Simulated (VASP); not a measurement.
Here is a VASP 6.6.1 calculation.

File INCAR:

```
SYSTEM = MnS
AGGAC    = 1.0          
AGGAX    = 1.0          
ALDAC    = 0.0          
ALDAX    = 1.0          
ALGO     = Normal         ! electronic algorithm
EDIFF    = 1E-6           ! SCF threshold, eV
ENCUT    = 500            ! plane-wave cutoff, eV
GGA      = B5             ! functional
GGA_COMPAT= .False.      
ISIF     = 2              ! what is computed and relaxed
ISMEAR   = -1             ! smearing method
ISPIN    = 2              ! spin polarisation
LASPH    = .True.         ! aspherical terms in the spheres
LCHARG   = .False.        ! write CHGCAR
LDAU     = .True.         ! DFT+U
LDAUJ    = 0.9 0        
LDAUL    = 2 -1           ! shell
LDAUPRINT= 1            
LDAUTYPE = 1            
LDAUU    = 2.9 0          ! U, eV
LMAXMIX  = 4              ! l up to which the mixer works
LORBIT   = 11             ! projections on sites
LREAL    = .False.        ! projectors in reciprocal space
LWAVE    = .False.        ! write WAVECAR
MAGMOM   = 5.2 0          ! initial moments
NBANDS   = 20             ! bands
NELM     = 200            ! most SCF steps
PREC     = Accurate       ! precision mode
SIGMA    = 0.05           ! smearing width, eV
```

KPOINTS

```
k-points
0
Gamma
  8 8 8
  0 0 0
```

The input POSCAR:

```
MnS
1.0
    0.0000000000      2.5331075979      2.5331075979
    2.5331075979      0.0000000000      2.5331075979
    2.5331075979      2.5331075979      0.0000000000
Mn S
1 1
Direct
    0.0000000000      0.0000000000      0.0000000000
    0.5000000000      0.5000000000      0.5000000000
```

Potentials or basis: VASP PAW PBE potentials, release 64 (Mn_pv, S).

The run is started by

```sh
$ cat potpaw_PBE.64/Mn_pv/POTCAR potpaw_PBE.64/S/POTCAR > POTCAR
$ mpirun -np 1 vasp_std > vasp.out
```

Problem. Estimate the site moments.

Solution. Mn +4.37; S +0.14 μB.

Problem. What does it give for the net moment?

Solution. 4.82 μB per cell.

Eigenvalues of the final occupation matrices:
| site | spin | trace | eigenvalues |
| --- | --- | --- | --- |
| site 1 d | 1 | 4.65 | 0.93 0.93 0.93 0.93 0.93 |
| site 1 d | 2 | 0.35 | 0.04 0.04 0.04 0.11 0.11 |

Caveat: a cell with one magnetic atom can't hold antiferromagnetic order, which such compounds often take. The state reached can hang on the start; a lower one may exist.

Time and hardware: the BLYP+U single point behind this (2 atoms in its input) took 58 s of wall time on one MPI rank of Intel Xeon 8481C. The host was shared with other jobs, which can slow a run.
